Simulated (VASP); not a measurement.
## CrSiB3: relaxation of cell and atoms with PBE

The system is CrSiB3.

```
Cr Si B
1.0
     3.79859    0.00000    0.00000
    -1.89930    3.28968    0.00000
     0.00000    0.00000    4.22684
Cr Si B
1 1 3
Direct
  0.33333 0.66667 0.00000
  0.66667 0.33333 0.00000
  0.33333 0.66667 0.50000
  0.00000 0.00000 0.00000
  0.00000 0.00000 0.50000
```

The cell was built from a structure type or drawn by symmetry, and may not be a known phase.

```json
{"Program": "VASP 6.6.1", "Task": "relaxation of cell and atoms", "Functional": "PBE", "Potentials or basis": "VASP PAW PBE potentials, release 64 (Cr_pv, Si, B)", "Cutoff": "600 eV", "k mesh": "12 × 12 × 10", "Occupations": "gaussian, width 0.1 eV", "Spin": "no spin polarisation", "Dipole correction": "no", "Further INCAR settings": "ALGO = Normal; EDIFF = 1e-07; IBRION = 2; EDIFFG = -0.01; NSW = 100; ISIF = 3"}
```

The relaxed volume is 10.53 Å³/atom. The relaxed cell is a = 3.905 Å, b = 3.905 Å, c = 3.985 Å, α = 90.00°, β = 90.00°, γ = 120.00°, the space group after relaxing (to 0.1 Å) is P-6m2 (No. 187) and the energy gained by relaxing is 21.2 meV/atom. The ionic steps are 11 and the pressure after relaxing is 0.0 GPa. The band gap on the k mesh is zero (an odd number of electrons rules out a gap without spin polarisation).

Stress tensor (GPa, compression positive):
```
 0.04  0.00  0.00
 0.00  0.04  0.00
 0.00  0.00 -0.05
```

The path:
```
step  energy change (eV)  largest force (eV/Å)  pressure (GPa)  volume (Å³)
   1              0.0000                0.0000           -0.05        52.82
   2             -0.0410                0.0000           -0.29        52.78
   3             -0.1053                0.0000            0.31        52.55
   4             -0.1055                0.0000            0.26        52.56
   5             -0.0927                0.0000           -0.33        52.69
   6             -0.1056                0.0000            0.22        52.57
   7             -0.1046                0.0000           -0.03        52.62
   8             -0.1057                0.0000            0.18        52.58
   9             -0.1057                0.0000            0.13        52.59
  10             -0.1057                0.0000           -0.16        52.69
  11             -0.1058                0.0000            0.01        52.63
```

Final structure:
```
CELL_PARAMETERS angstrom
3.90528 0.00000 0.00000
-1.95264 3.38207 0.00000
0.00000 0.00000 3.98496
ATOMIC_POSITIONS crystal
Cr 0.33333 0.66667 0.00000
Si 0.66667 0.33333 0.00000
B 0.33333 0.66667 0.50000
B 0.00000 0.00000 0.00000
B 0.00000 0.00000 0.50000
```

Levels at points of the mesh, in eV from the Fermi level:
| k point | band 11 | band 12 | band 13 | band 14 | band 15 | band 16 |
| --- | --- | --- | --- | --- | --- | --- |
| (0.00, 0.00, 0.00) | -1.33 | -0.10 | -0.10 | 1.27 | 1.94 | 3.21 |
| (0.50, 0.00, 0.00) | -1.10 | -0.85 | -0.38 | 0.79 | 1.24 | 1.30 |
| (0.00, 0.00, 0.50) | -0.96 | -0.84 | 1.15 | 1.15 | 2.02 | 2.02 |
| (0.50, 0.00, 0.50) | -1.79 | -1.29 | -0.78 | 1.61 | 1.91 | 2.75 |

Run time: 6.2 min on 1 thread of Intel(R) Xeon(R) 6975P-C (Granite Rapids), on a shared host, peak memory 0.27 GiB.

Caveat: the run has no spin polarisation. Spin polarisation is off, so any magnetic state and its effect on volume and gap are missing.
